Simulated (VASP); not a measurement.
# AlAs in VASP: single point with PBE+D3(BJ)

Aim: the single point of AlAs with PBE+D3(BJ).

All numbers are computed with VASP 6.6.1; they aren't measurements. Logs are shortened: lines on timing, memory, paths and dates and some standing lists are left out, and cuts for length are marked.

## (1) The cell of the first run

The cell holds a slab with vacuum, 4 atoms: a = 4.038 Å, b = 4.038 Å, c = 18.417 Å, α = 90.00°, β = 90.00°, γ = 120.00°.

## (2) Single point, PBE+D3(BJ)

Contents of INCAR:

```
SYSTEM = AlAs
PREC = Accurate
ENCUT = 400
EDIFF = 1E-6
ISMEAR = 0
SIGMA = 0.05
LREAL = .FALSE.
LASPH = .TRUE.
NELM = 120
ALGO = Normal
ISIF = 2
LWAVE = .FALSE.
LCHARG = .FALSE.
LDIPOL = .TRUE.
IDIPOL = 3
DIPOL = 0.5 0.5 0.339
GGA = PE
IVDW = 12
NBANDS = 16
GGA_COMPAT = .FALSE.
NELMDL = -8
```

Contents of KPOINTS:

```
regular mesh
0
G
  9 9 1
  0 0 0
```

Contents of POSCAR:

```
AlAs
1.0
    4.0381638297      0.0000000000      0.0000000000
   -2.0190819148      3.4971524611      0.0000000000
    0.0000000000      0.0000000000     18.4172773816
Al As
2 2
Direct
    0.3333333333      0.6666666667      0.2898886463
    0.6666666667      0.3333333333      0.3872996951
    0.6666666667      0.3333333333      0.2443357890
    0.3333333333      0.6666666667      0.4328506410
```

Potentials or basis: VASP PAW PBE potentials, release 64 (Al, As).

The run is started by

```sh
cat potpaw_PBE.64/Al/POTCAR potpaw_PBE.64/As/POTCAR > POTCAR
mpirun -np 1 vasp_std > vasp.out
```

OUTCAR:

```text
SYSTEM = AlAs
   PREC = Accurate
   ENCUT = 400
   EDIFF = 1E-6
   ISMEAR = 0
   LREAL = .FALSE.
   LASPH = .TRUE.
   NELM = 120
   ISIF = 2
   GGA = PE
   IVDW = 12
   NELMDL = -8
 IVDW          = 12

 ion  position               nearest neighbor table
   1  0.333  0.667  0.290-   3 2.48   3 2.48   3 2.48   4 2.63   2 2.94   2 2.94   2 2.94
   2  0.667  0.333  0.387-   4 2.48   4 2.48   4 2.48   3 2.63   1 2.94   1 2.94   1 2.94
   3  0.667  0.333  0.244-   1 2.48   1 2.48   1 2.48   2 2.63
   4  0.333  0.667  0.433-   2 2.48   2 2.48   2 2.48   1 2.63

  LATTYP: Found a hexagonal cell.
 ALAT       =     4.0381638297
 C/A-ratio  =     4.5608049000

  Lattice vectors:

 A1 = (   4.0381638297,   0.0000000000,   0.0000000000)
 A2 = (  -2.0190819148,   3.4971524611,   0.0000000000)
 A3 = (   0.0000000000,   0.0000000000,  18.4172773816)

Analysis of symmetry for initial positions (statically):
=====================================================================
 Subroutine PRICEL returns:
 Original cell was already a primitive cell.

 Routine SETGRP: Setting up the symmetry group for a
 hexagonal supercell.

 Subroutine GETGRP returns: Found 12 space group operations
 (whereof  6 operations were pure point group operations)
 out of a pool of 24 trial point group operations.

The static configuration has the point symmetry C_3v.
 The point group associated with its full space group is D_3d.

Analysis of symmetry for dynamics (positions and initial velocities):
=====================================================================
 Subroutine PRICEL returns:
 Original cell was already a primitive cell.

 Routine SETGRP: Setting up the symmetry group for a
 hexagonal supercell.

 Subroutine GETGRP returns: Found 12 space group operations
 (whereof  6 operations were pure point group operations)
 out of a pool of 24 trial point group operations.

The dynamic configuration has the point symmetry C_3v.
 The point group associated with its full space group is D_3d.

 Subroutine INISYM returns: Found 12 space group operations
 (whereof  6 operations are pure point group operations),
 and found     1 'primitive' translations

----------------------------------------------------------------------------------------

                                     Primitive cell

  volume of cell :     260.0902

  direct lattice vectors                    reciprocal lattice vectors
     4.038163830  0.000000000  0.000000000     0.247637303  0.142973464  0.000000000
    -2.019081915  3.497152461  0.000000000     0.000000000  0.285946927  0.000000000
     0.000000000  0.000000000 18.417277382     0.000000000  0.000000000  0.054296842

  length of vectors
     4.038163830  4.038163830 18.417277382     0.285946927  0.285946927  0.054296842

  position of ions in fractional coordinates (direct lattice)
     0.333333333  0.666666667  0.289888646
     0.666666667  0.333333333  0.387299695
     0.666666667  0.333333333  0.244335789
     0.333333333  0.666666667  0.432850641

  ion indices of the primitive-cell ions
   primitive index   ion index
                 1           1
                 2           2
                 3           3
                 4           4

----------------------------------------------------------------------------------------

 KPOINTS: regular mesh

Automatic generation of k-mesh.
 Grid dimensions read from file:
 generate k-points for:    9    9    1

 Generating k-lattice:

  Cartesian coordinates                     Fractional coordinates (reciprocal lattice)
     0.027515256  0.015885940  0.000000000     0.111111111  0.000000000  0.000000000
     0.000000000  0.031771881  0.000000000     0.000000000  0.111111111  0.000000000
     0.000000000  0.000000000  0.054296842     0.000000000  0.000000000  1.000000000

  Length of vectors
     0.031771881  0.031771881  0.054296842

  Shift w.r.t. Gamma in fractional coordinates (k-lattice)
     0.000000000  0.000000000  0.000000000

 Subroutine IBZKPT returns following result:
 ===========================================

 Found     12 irreducible k-points:

 Following reciprocal coordinates:
            Coordinates               Weight
  0.000000  0.000000  0.000000      1.000000
  0.111111  0.000000  0.000000      6.000000
  0.222222  0.000000  0.000000      6.000000
  0.333333 -0.000000  0.000000      6.000000
  0.444444  0.000000  0.000000      6.000000
  0.111111  0.111111  0.000000      6.000000
  0.222222  0.111111  0.000000     12.000000
  0.333333  0.111111  0.000000     12.000000
  0.444444  0.111111  0.000000      6.000000
  0.222222  0.222222  0.000000      6.000000
  0.333333  0.222222  0.000000     12.000000
  0.333333  0.333333  0.000000      2.000000
   k-points           NKPTS =     12   k-points in BZ     NKDIM =     12   number of bands    NBANDS=     16
   number of dos      NEDOS =    301   number of ions     NIONS =      4
   total plane-waves  NPLWV =  94080
   dimension x,y,z NGX =    28 NGY =   28 NGZ =  120
   dimension x,y,z NGXF=    56 NGYF=   56 NGZF=  240
   ions per type =               2   2
   NGX,Y,Z   is equivalent  to a cutoff of  11.53, 11.53, 10.83 a.u.
   NGXF,Y,Z  is equivalent  to a cutoff of  23.05, 23.05, 21.66 a.u.
 SYSTEM =  AlAs
   PREC   = accura    normal or accurate (medium, high low for compatibility)
   ISTART =      0    job   : 0-new  1-cont  2-samecut
   ICHARG =      2    charge: 1-file 2-atom 10-const
   ISPIN  =      1    spin polarized calculation?
   LNONCOLLINEAR =      F non collinear calculations
   LSORBIT =      F    spin-orbit coupling
   LASPH  =      T    aspherical Exc in radial PAW
   ENCUT  =  400.0 eV  29.40 Ry    5.42 a.u.   6.59  6.59 30.03*2*pi/ulx,y,z
   NELM   =    120;   NELMIN=  2; NELMDL= -8     # of ELM steps
   EDIFF  = 0.1E-05   stopping-criterion for ELM
   LREAL  =      F    real-space projection
   EDIFFG = 0.1E-04   stopping-criterion for IOM
   NSW    =      0    number of steps for IOM
   IBRION =     -1    ionic relax: 0-MD 1-quasi-New 2-CG
   NFREE  =      0    steps in history (QN), initial steepest desc. (CG)
   ISIF   =      2    stress and relaxation
   ISYM   =      2    0-nonsym 1-usesym 2-fastsym
   POTIM  = 0.5000    time-step for ionic-motion
   TEBEG  =    0.0;   TEEND  =   0.0 temperature during run
   PSTRESS=    0.0 pullay stress
   NELECT =      16.0000    total number of electrons
   NUPDOWN=      -1.0000    fix difference up-down
   EMIN   =  10.00;   EMAX   =-10.00  energy-range for DOS
   EFERMI =   0.00;   METHOD = LEGACY
   ISMEAR =     0;   SIGMA  =   0.05  broadening in eV -4-tet -1-fermi 0-gaus
   EFERMI_NEDOS =   21; number of points for ismear=-14 and -15
   IALGO  =     38    algorithm
   IMIX   =      4    mixing-type and parameters
     AMIX     =   0.40;   BMIX     =  1.00
     AMIX_MAG =   1.60;   BMIX_MAG =  1.00
  volume/ion in A,a.u.               =      65.02       438.79
  Fermi-wavevector in a.u.,A,eV,Ry     =   0.646259  1.221253  5.682489  0.417651
  Thomas-Fermi vector in A             =   1.714184
   LORBIT       =      0    0 simple, 1 ext, 2 COOP (PROOUT), +10 PAW based schemes
   GGA     = PE    functional components
   LHFCALC =     F    Hartree Fock is set to
   AEXX    =    0.0000 exact exchange contribution
   IVDW    =    12    specifies the selected vdW correction
   LEPSILON=     F    determine dielectric tensor
   LRPA    =     F    only Hartree local field effects (RPA)
 non-spin polarized calculation
 Gauss-broadening in eV      SIGMA  =   0.05
  energy-cutoff  :      400.00
  volume of cell :      260.09
 maximum number of plane-waves:      4789
 NGX is ok and might be reduce to    28
   NGX = 13   NGY = 13   NGZ = 61

 dipolmoment           0.000000      0.000000     -0.000002 electrons x Angstroem

 number of electron      16.0000000 magnetization

 dipolmoment           0.000000      0.000000      0.000203 electrons x Angstroem

 Free energy of the ion-electron system (eV)
  ---------------------------------------------------
  ext. energy  EPLUGINS =         0.00000000
  ---------------------------------------------------
  free energy    TOTEN  =       -18.14798048 eV

  energy without entropy =      -18.14798048  energy(sigma->0) =      -18.14798048

 E-fermi :  -1.9612     XC(G=0):  -3.7373

 val. band max:       -2.1788838014   @ k =   0.0000   0.0000   0.0000
 cond. band min:      -0.8783346069   @ k =   0.4444   0.0000   0.0000
 fundamental gap:      1.3005491944
 Fermi energy:        -1.9612360161

 k-point     1 :       0.0000    0.0000    0.0000
  band No.  band energies     occupation
      1     -13.9373      2.00000
      2     -12.6999      2.00000
      3      -6.6187      2.00000
      4      -3.2107      2.00000
      5      -3.2107      2.00000
      6      -2.9374      2.00000
[... 8 lines left out ...]
     15       2.7558      0.00000
     16       2.9075      0.00000

 k-point     2 :       0.1111    0.0000    0.0000
  band No.  band energies     occupation
      1     -13.8302      2.00000
      2     -12.6204      2.00000
      3      -6.5477      2.00000
      4      -4.2852      2.00000
      5      -3.4258      2.00000
      6      -3.0059      2.00000
[... 8 lines left out ...]
     15       2.9826      0.00000
     16       3.2161      0.00000

 k-point     3 :       0.2222    0.0000    0.0000
  band No.  band energies     occupation
      1     -13.5241      2.00000
      2     -12.4099      2.00000
      3      -6.4274      2.00000
      4      -5.7429      2.00000
      5      -4.2000      2.00000
      6      -3.8539      2.00000
[... 8 lines left out ...]
     15       3.4800      0.00000
     16       3.6763      0.00000

 k-point     4 :       0.3333   -0.0000    0.0000
  band No.  band energies     occupation
      1     -13.0771      2.00000
      2     -12.1678      2.00000
      3      -6.9779      2.00000
      4      -6.5847      2.00000
      5      -4.7349      2.00000
      6      -4.2300      2.00000
[... 8 lines left out ...]
     15       4.4918      0.00000
     16       4.7922      0.00000

 k-point     5 :       0.4444    0.0000    0.0000
  band No.  band energies     occupation
      1     -12.6529      2.00000
      2     -12.0622      2.00000
      3      -7.6255      2.00000
      4      -7.0714      2.00000
      5      -4.5200      2.00000
      6      -4.4376      2.00000
[... 8 lines left out ...]
     15       5.3417      0.00000
     16       5.4588      0.00000

 k-point     6 :       0.1111    0.1111    0.0000
  band No.  band energies     occupation
      1     -13.6232      2.00000
      2     -12.4749      2.00000
      3      -6.4456      2.00000
      4      -5.2997      2.00000
      5      -4.1072      2.00000
      6      -3.6136      2.00000
[... 8 lines left out ...]
     15       3.2888      0.00000
     16       3.5145      0.00000

 k-point     7 :       0.2222    0.1111    0.0000
  band No.  band energies     occupation
      1     -13.2425      2.00000
      2     -12.2441      2.00000
      3      -6.5233      2.00000
      4      -6.3936      2.00000
      5      -4.7519      2.00000
      6      -4.2852      2.00000
[... 8 lines left out ...]
     15       3.9246      0.00000
     16       4.2138      0.00000

 k-point     8 :       0.3333    0.1111    0.0000
  band No.  band energies     occupation
      1     -12.7834      2.00000
      2     -12.0691      2.00000
      3      -7.3253      2.00000
      4      -6.8646      2.00000
      5      -4.9082      2.00000
      6      -4.5481      2.00000
[... 8 lines left out ...]
     15       4.4960      0.00000
     16       5.0318      0.00000

 k-point     9 :       0.4444    0.1111    0.0000
  band No.  band energies     occupation
      1     -12.5147      2.00000
      2     -12.0553      2.00000
      3      -7.6284      2.00000
      4      -7.1393      2.00000
      5      -5.0172      2.00000
      6      -4.3864      2.00000
[... 8 lines left out ...]
     15       5.3102      0.00000
     16       5.9269      0.00000

 k-point    10 :       0.2222    0.2222    0.0000
  band No.  band energies     occupation
      1     -12.8354      2.00000
      2     -12.0737      2.00000
      3      -7.0218      2.00000
      4      -6.7870      2.00000
      5      -5.3349      2.00000
      6      -4.4481      2.00000
[... 8 lines left out ...]
     15       4.0777      0.00000
     16       4.3092      0.00000

 k-point    11 :       0.3333    0.2222    0.0000
  band No.  band energies     occupation
      1     -12.4412      2.00000
      2     -12.0408      2.00000
      3      -7.3720      2.00000
      4      -7.0902      2.00000
      5      -5.7929      2.00000
      6      -4.3855      2.00000
[... 8 lines left out ...]
     15       4.9589      0.00000
     16       5.4073      0.00000

 k-point    12 :       0.3333    0.3333    0.0000
  band No.  band energies     occupation
      1     -12.1646      2.00000
      2     -12.1637      2.00000
      3      -7.2234      2.00000
      4      -7.2229      2.00000
      5      -6.2354      2.00000
      6      -4.6335      2.00000
[... 8 lines left out ...]
     15       5.1086      0.00000
     16       5.6042      0.00000

------------------------ aborting loop because EDIFF is reached ----------------------------------------

 vacuum level on the upper side and lower side of the slab       (xc-potential included)        -0.078        -0.081

 Edisp (eV)   -0.89774

 E8    (eV) :    -0.4124

  FORCE on cell =-STRESS in cart. coord.  units (eV):
  Direction    XX          YY          ZZ          XY          YZ          ZX
  --------------------------------------------------------------------------------------
  -------------------------------------------------------------------------------------
  Total      -0.84351    -0.84351     0.09223    -0.00000    -0.00000     0.00000
  in kB      -5.19609    -5.19609     0.56817    -0.00000    -0.00000     0.00000
  external pressure =       -3.27 kB  Pullay stress =        0.00 kB

 VOLUME and BASIS-vectors are now :
 -----------------------------------------------------------------------------
  energy-cutoff  :      400.00
  volume of cell :      260.09
      direct lattice vectors                 reciprocal lattice vectors
     4.038163830  0.000000000  0.000000000     0.247637303  0.142973464  0.000000000
    -2.019081915  3.497152461  0.000000000     0.000000000  0.285946927  0.000000000
     0.000000000  0.000000000 18.417277382     0.000000000  0.000000000  0.054296842

 POSITION                                       TOTAL-FORCE (eV/Angst)
 -----------------------------------------------------------------------------------
     -0.00000      2.33143      5.33896        -0.000000     -0.000000      0.002012
      2.01908      1.16572      7.13301         0.000000     -0.000000     -0.002012
      2.01908      1.16572      4.50000         0.000000      0.000000     -0.034873
     -0.00000      2.33143      7.97193         0.000000     -0.000000      0.034873
 -----------------------------------------------------------------------------------
    total drift:                               -0.000000     -0.000000      0.014076

  FREE ENERGIE OF THE ION-ELECTRON SYSTEM (eV)
  ---------------------------------------------------
  free  energy   TOTEN  =       -19.0457219815 eV

  energy  without entropy=      -19.0457219815  energy(sigma->0) =      -19.04572198

 vacuum level on the upper side and lower side of the slab         3.153         3.149
```

Run time: 99 s. Hardware: 1 thread of Intel Xeon 8481C, shared host; peak memory 0.3 GiB.

Results:

```yaml
Free_energy: -19.0457 eV
Largest_force: 0.035 eV/Å
Band_gap_on_the_k_mesh: 1.30 eV (least direct gap 1.31 eV)
Dispersion_energy_per_atom: -0.224 eV
```

Forces on the atoms (eV/Å):
```
Al   0.000  0.000  0.002
Al   0.000  0.000 -0.002
As   0.000  0.000 -0.035
As   0.000  0.000  0.035
```
